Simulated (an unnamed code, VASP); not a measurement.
# Two plane-wave programs on Yb

Contents of INCAR:

```
SYSTEM = Yb
ALGO = All ; EDIFF = 1E-6
ENCUT = 690 ; GGA = RE
GGA_COMPAT = .FALSE. ; ISEARCH = 1
ISIF = 2 ; ISMEAR = -1
KPAR = 4 ; LASPH = .TRUE.
LCHARG = .FALSE. ; LMAXMIX = 6
LREAL = .FALSE. ; LWAVE = .FALSE.
NBANDS = 56 ; NELM = 300
PREC = Accurate ; SIGMA = 0.1
```

The input KPOINTS:

```
k-points
0
G
  11 11 3
  0 0 0
```

POSCAR

```
Yb
1.0
    3.9188674638      0.0000000000      0.0000000000
   -1.9594337319      3.3938387777      0.0000000000
    0.0000000000      0.0000000000     12.8349285300
Yb
4
Direct
    0.0000000000      0.0000000000      0.0000000000
    0.0000000000      0.0000000000      0.5000000000
    0.3333333333      0.6666666667      0.2500000000
    0.6666666667      0.3333333333      0.7500000000
```

Input for the unnamed code:

```yaml
crystal:
  lattice:
    - [3.9188674638, 0.0, 0.0]
    - [-1.9594337319, 3.3938387777, 0.0]
    - [0.0, 0.0, 12.83492853]
  atoms:
    - { symbol: Yb, position: [0.0, 0.0, 0.0] }
    - { symbol: Yb, position: [0.0, 0.0, 0.5] }
    - { symbol: Yb, position: [0.3333333333, 0.6666666667, 0.25] }
    - { symbol: Yb, position: [0.6666666667, 0.3333333333, 0.75] }
hamiltonian:
  xc: revpbe
  pseudopotentials:
    kind: paw
    paw:
      Yb: "pseudopotentials/Yb.paw"
basis:
  ecutwfc: 420
  fft_grid_basis: typed
kpoints:
  mp_grid: { grid: [11, 11, 3], shift: [0, 0, 0] }
magnetization:
  spin_polarized: false
scf:
  occupations: { method: fermi_dirac, width: 0.1 }
  lower_state_search: "off"
output:
  stress: true
  write_density: true
  write_potential: true
  elf: true
  volumetric_format: npy
```

Alike in both runs: task single point; functional revPBE; k mesh 11 × 11 × 3; occupations fermi-dirac, width 0.1 eV; no spin polarisation.

```csv
,VASP,unnamed code
version,VASP 6.6.1,unnamed code
potentials or method,"VASP PAW PBE potentials, release 64 (Yb)","plane waves (420 eV) with PAW, scalar-relativistic"
plane-wave cutoff (eV),690,420
valence electrons in the cell,96,96
```

```csv
,VASP,unnamed code,unnamed code less VASP
pressure (GPa),-1.8,-1.5,+0.22
"traceless stress, the component that is largest in VASP (GPa)",0.05,0.06,+0.002
```

VASP's potentials were made for PBE, not for revPBE. With one functional, cell and mesh, what is left measures potentials, basis and numerics.

Spin-orbit coupling is off throughout.

Run times:

- unnamed code: 12 s of wall time on 2 threads of an Intel Xeon Platinum 8488C (Sapphire Rapids).

Each run was timed once on a shared host, so it is rough. A time includes anything else that the run computed. The unnamed code was a development build. These times show the scale of the cost.
